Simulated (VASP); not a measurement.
# TiN (Fm-3m) in VASP: single point with LDA

Aim: the single point of TiN with LDA.

Everything below comes from runs of VASP 6.6.1. Logs are shortened: lines on timing, memory, paths and dates and some standing lists are left out, and cuts for length are marked.

## Step 1: The cell of the first run

It takes space group Fm-3m (No. 225, cubic). The conventional cell has a = 4.172 Å, b = 4.172 Å, c = 4.172 Å, α = 90.00°, β = 90.00°, γ = 90.00°. Ti (site symmetry m-3m) has 6 N at 2.09 Å within 2.8 Å. N (site symmetry m-3m) has 6 Ti at 2.09 Å within 2.8 Å.

## Step 2: Single point, LDA

The input, INCAR:

```
PREC = Accurate
ENCUT = 1330
EDIFF = 1E-6
ISMEAR = 0
SIGMA = 0.1
LREAL = F
LASPH = T
NELM = 120
ALGO = Normal
ISIF = 2
LWAVE = F
LCHARG = F
NBANDS = 16
GGA_COMPAT = F
```

The input, KPOINTS:

```
Automatic mesh
0
Gamma
  18 18 18
```

The input, POSCAR:

```
TiN
1.0
    0.0000000000      2.0858878492      2.0858878492
    2.0858878492      0.0000000000      2.0858878492
    2.0858878492      2.0858878492      0.0000000000
Ti N
1 1
Direct
    0.0000000000      0.0000000000      0.0000000000
    0.5000000000      0.5000000000      0.5000000000
```

Potentials or basis: VASP PAW LDA potentials, release 64 (Ti_sv, N_h).

Run with:

```console
$ cat potpaw_LDA.64/Ti_sv/POTCAR potpaw_LDA.64/N_h/POTCAR > POTCAR
$ mpirun -np 1 vasp_std > vasp.out
```

OUTCAR:

```text
PREC = Accurate
   ENCUT = 1330
   EDIFF = 1E-6
   ISMEAR = 0
   LREAL = F
   LASPH = T
   NELM = 120
   ISIF = 2

 ion  position               nearest neighbor table
   1  0.000  0.000  0.000-   2 2.09   2 2.09   2 2.09   2 2.09   2 2.09   2 2.09
   2  0.500  0.500  0.500-   1 2.09   1 2.09   1 2.09   1 2.09   1 2.09   1 2.09

  LATTYP: Found a face centered cubic cell.
 ALAT       =     4.1717756984

  Lattice vectors:

 A1 = (   0.0000000000,   2.0858878492,   2.0858878492)
 A2 = (   2.0858878492,   0.0000000000,   2.0858878492)
 A3 = (   2.0858878492,   2.0858878492,   0.0000000000)

Analysis of symmetry for initial positions (statically):
=====================================================================
 Subroutine PRICEL returns:
 Original cell was already a primitive cell.

 Routine SETGRP: Setting up the symmetry group for a
 face centered cubic supercell.

 Subroutine GETGRP returns: Found 48 space group operations
 (whereof 48 operations were pure point group operations)
 out of a pool of 48 trial point group operations.

The static configuration has the point symmetry O_h .

Analysis of symmetry for dynamics (positions and initial velocities):
=====================================================================
 Subroutine PRICEL returns:
 Original cell was already a primitive cell.

 Routine SETGRP: Setting up the symmetry group for a
 face centered cubic supercell.

 Subroutine GETGRP returns: Found 48 space group operations
 (whereof 48 operations were pure point group operations)
 out of a pool of 48 trial point group operations.

The dynamic configuration has the point symmetry O_h .

 Subroutine INISYM returns: Found 48 space group operations
 (whereof 48 operations are pure point group operations),
 and found     1 'primitive' translations

----------------------------------------------------------------------------------------

                                     Primitive cell

  volume of cell :      18.1511

  direct lattice vectors                    reciprocal lattice vectors
     0.000000000  2.085887849  2.085887849    -0.239706080  0.239706080  0.239706080
     2.085887849  0.000000000  2.085887849     0.239706080 -0.239706080  0.239706080
     2.085887849  2.085887849  0.000000000     0.239706080  0.239706080 -0.239706080

  length of vectors
     2.949890886  2.949890886  2.949890886     0.415183110  0.415183110  0.415183110

  position of ions in fractional coordinates (direct lattice)
     0.000000000  0.000000000  0.000000000
     0.500000000  0.500000000  0.500000000

  ion indices of the primitive-cell ions
   primitive index   ion index
                 1           1
                 2           2

----------------------------------------------------------------------------------------

 KPOINTS: Automatic mesh

Automatic generation of k-mesh.
 Grid dimensions read from file:
 generate k-points for:   18   18   18

 Generating k-lattice:

  Cartesian coordinates                     Fractional coordinates (reciprocal lattice)
    -0.013317004  0.013317004  0.013317004     0.055555556  0.000000000  0.000000000
     0.013317004 -0.013317004  0.013317004     0.000000000  0.055555556  0.000000000
     0.013317004  0.013317004 -0.013317004     0.000000000  0.000000000  0.055555556

  Length of vectors
     0.023065728  0.023065728  0.023065728

  Shift w.r.t. Gamma in fractional coordinates (k-lattice)
     0.000000000  0.000000000  0.000000000

 Subroutine IBZKPT returns following result:
 ===========================================

 Found    195 irreducible k-points:

 Following reciprocal coordinates:
            Coordinates               Weight
  0.000000  0.000000  0.000000      1.000000
  0.055556  0.000000  0.000000      8.000000
  0.111111  0.000000  0.000000      8.000000
  0.166667  0.000000  0.000000      8.000000
  0.222222  0.000000  0.000000      8.000000
  0.277778  0.000000  0.000000      8.000000
[... 16 lines left out ...]
 -0.277778  0.055556  0.000000     24.000000
 -0.222222  0.055556  0.000000     24.000000
 [... further k-points ...]
   k-points           NKPTS =    195   k-points in BZ     NKDIM =    195   number of bands    NBANDS=     16
   number of dos      NEDOS =    301   number of ions     NIONS =      2
   total plane-waves  NPLWV =  46656
   dimension x,y,z NGX =    36 NGY =   36 NGZ =   36
   dimension x,y,z NGXF=    72 NGYF=   72 NGZF=   72
   ions per type =               1   1
   NGX,Y,Z   is equivalent  to a cutoff of  20.29, 20.29, 20.29 a.u.
   NGXF,Y,Z  is equivalent  to a cutoff of  40.58, 40.58, 40.58 a.u.
 SYSTEM =  unknown system
   PREC   = accura    normal or accurate (medium, high low for compatibility)
   ISTART =      0    job   : 0-new  1-cont  2-samecut
   ICHARG =      2    charge: 1-file 2-atom 10-const
   ISPIN  =      1    spin polarized calculation?
   LNONCOLLINEAR =      F non collinear calculations
   LSORBIT =      F    spin-orbit coupling
   LASPH  =      T    aspherical Exc in radial PAW
   ENCUT  = 1330.0 eV  97.75 Ry    9.89 a.u.   8.77  8.77  8.77*2*pi/ulx,y,z
   NELM   =    120;   NELMIN=  2; NELMDL= -5     # of ELM steps
   EDIFF  = 0.1E-05   stopping-criterion for ELM
   LREAL  =      F    real-space projection
   EDIFFG = 0.1E-04   stopping-criterion for IOM
   NSW    =      0    number of steps for IOM
   IBRION =     -1    ionic relax: 0-MD 1-quasi-New 2-CG
   NFREE  =      0    steps in history (QN), initial steepest desc. (CG)
   ISIF   =      2    stress and relaxation
   ISYM   =      2    0-nonsym 1-usesym 2-fastsym
   POTIM  = 0.5000    time-step for ionic-motion
   TEBEG  =    0.0;   TEEND  =   0.0 temperature during run
   PSTRESS=    0.0 pullay stress
   NELECT =      17.0000    total number of electrons
   NUPDOWN=      -1.0000    fix difference up-down
   EMIN   =  10.00;   EMAX   =-10.00  energy-range for DOS
   EFERMI =   0.00;   METHOD = LEGACY
   ISMEAR =     0;   SIGMA  =   0.10  broadening in eV -4-tet -1-fermi 0-gaus
   EFERMI_NEDOS =   21; number of points for ismear=-14 and -15
   IALGO  =     38    algorithm
   IMIX   =      4    mixing-type and parameters
     AMIX     =   0.40;   BMIX     =  1.00
     AMIX_MAG =   1.60;   BMIX_MAG =  1.00
  volume/ion in A,a.u.               =       9.08        61.24
  Fermi-wavevector in a.u.,A,eV,Ry     =   1.601733  3.026837 34.906418  2.565549
  Thomas-Fermi vector in A             =   2.698665
   LORBIT       =      0    0 simple, 1 ext, 2 COOP (PROOUT), +10 PAW based schemes
   GGA     = CA    functional components
   LHFCALC =     F    Hartree Fock is set to
   AEXX    =    0.0000 exact exchange contribution
   IVDW    =     0    specifies the selected vdW correction
   LEPSILON=     F    determine dielectric tensor
   LRPA    =     F    only Hartree local field effects (RPA)
 non-spin polarized calculation
 Gauss-broadening in eV      SIGMA  =   0.10
  energy-cutoff  :     1330.00
  volume of cell :       18.15
 maximum number of plane-waves:      2017
   NGX = 17   NGY = 17   NGZ = 17

 number of electron      17.0000000 magnetization

 Free energy of the ion-electron system (eV)
  ---------------------------------------------------
  ext. energy  EPLUGINS =         0.00000000
  ---------------------------------------------------
  free energy    TOTEN  =       -21.67759787 eV

  energy without entropy =      -21.67374705  energy(sigma->0) =      -21.67567246

 E-fermi :  12.2488     XC(G=0): -13.6653

 val. band max:       12.2135654362   @ k =   0.5000   0.2222   0.0000
 cond. band min:      12.2559486963   @ k =   0.1111   0.0556   0.0000
 fundamental gap:      0.0423832601
 Fermi energy:        12.2488223786

 k-point     1 :       0.0000    0.0000    0.0000
  band No.  band energies     occupation
      1     -44.8188      2.00000
      2     -21.1340      2.00000
      3     -21.1340      2.00000
      4     -21.1340      2.00000
      5      -4.8775      2.00000
      6      10.1940      2.00000
[... 8 lines left out ...]
     15      25.5875      0.00000
     16      32.7360      0.00000

 k-point     2 :       0.0556    0.0000    0.0000
  band No.  band energies     occupation
      1     -44.8150      2.00000
      2     -21.1597      2.00000
      3     -21.1360      2.00000
      4     -21.1360      2.00000
      5      -4.8104      2.00000
      6       9.8057      2.00000
[... 8 lines left out ...]
     15      25.6582      0.00000
     16      32.6298      0.00000

 k-point     3 :       0.1111    0.0000    0.0000
  band No.  band energies     occupation
      1     -44.8040      2.00000
      2     -21.2331      2.00000
      3     -21.1419      2.00000
      4     -21.1419      2.00000
      5      -4.6144      2.00000
      6       8.9919      2.00000
[... 8 lines left out ...]
     15      25.7953      0.00000
     16      32.3444      0.00000

 k-point     4 :       0.1667    0.0000    0.0000
  band No.  band energies     occupation
      1     -44.7870      2.00000
      2     -21.3439      2.00000
      3     -21.1508      2.00000
      4     -21.1508      2.00000
      5      -4.3047      2.00000
      6       8.0348      2.00000
[... 8 lines left out ...]
     15      25.8276      0.00000
     16      31.7541      0.00000
[... 324 lines left out ...]
 k-point    22 :      -0.3333    0.0556    0.0000
  band No.  band energies     occupation
      1     -44.7144      2.00000
      2     -21.7762      2.00000
      3     -21.2140      2.00000
      4     -21.1802      2.00000
      5      -2.8262      2.00000
      6       4.9903      2.00000
[... 8 lines left out ...]
     15      25.8148      0.00000
     16      28.2044      0.00000

 k-point    23 :      -0.2778    0.0556    0.0000
  band No.  band energies     occupation
      1     -44.7342      2.00000
      2     -21.6585      2.00000
      3     -21.2050      2.00000
      4     -21.1676      2.00000
      5      -3.2730      2.00000
      6       5.7604      2.00000
[... 8 lines left out ...]
     15      25.5896      0.00000
     16      29.0174      0.00000

 k-point    24 :      -0.2222    0.0556    0.0000
  band No.  band energies     occupation
      1     -44.7561      2.00000
      2     -21.5253      2.00000
      3     -21.1928      2.00000
      4     -21.1553      2.00000
      5      -3.7250      2.00000
      6       6.6334      2.00000
[... 8 lines left out ...]
     15      25.6446      0.00000
     16      29.8916      0.00000

 [... further k-points ...]
[... 5 lines left out ...]
  --------------------------------------------------------------------------------------
  -------------------------------------------------------------------------------------
  Total        0.1062267      0.1062267      0.1062267      0.0000000      0.0000000      0.0000000
  in kB        9.3765153      9.3765153      9.3765153      0.0000000      0.0000000      0.0000000
  external PRESSURE =       9.3765153 kB  Pullay stress =       0.0000000 kB

 VOLUME and BASIS-vectors are now :
 -----------------------------------------------------------------------------
  energy-cutoff  :     1330.00
  volume of cell :       18.15
      direct lattice vectors                 reciprocal lattice vectors
     0.000000000  2.085887849  2.085887849    -0.239706080  0.239706080  0.239706080
     2.085887849  0.000000000  2.085887849     0.239706080 -0.239706080  0.239706080
     2.085887849  2.085887849  0.000000000     0.239706080  0.239706080 -0.239706080

 POSITION                                       TOTAL-FORCE (eV/Angst)
 -----------------------------------------------------------------------------------
      0.00000      0.00000      0.00000         0.000000      0.000000      0.000000
      2.08589      2.08589      2.08589         0.000000     -0.000000     -0.000000
 -----------------------------------------------------------------------------------
    total drift:                                0.000000      0.000000      0.000000

  FREE ENERGIE OF THE ION-ELECTRON SYSTEM (eV)
  ---------------------------------------------------
  free  energy   TOTEN  =       -21.6775978655 eV

  energy  without entropy=      -21.6737470493  energy(sigma->0) =      -21.67567246
```

Run time: 4 min. Hardware: 1 thread of Intel Xeon Platinum 8259CL at 2.50GHz (Skylake/Cascade Lake), shared host; peak memory 0.35 GiB.

What came out:

```
Free energy            : -21.6776 eV
Pressure               : 0.9 GPa
Band gap on the k mesh : zero (an odd number of electrons rules out a gap without spin polarisation)
```

Caveat: an odd number of electrons without spin polarisation forces a metal; a magnetic or distorted state may lie lower.

The gap in the log of VASP goes by the Fermi energy; the results here count the filled bands.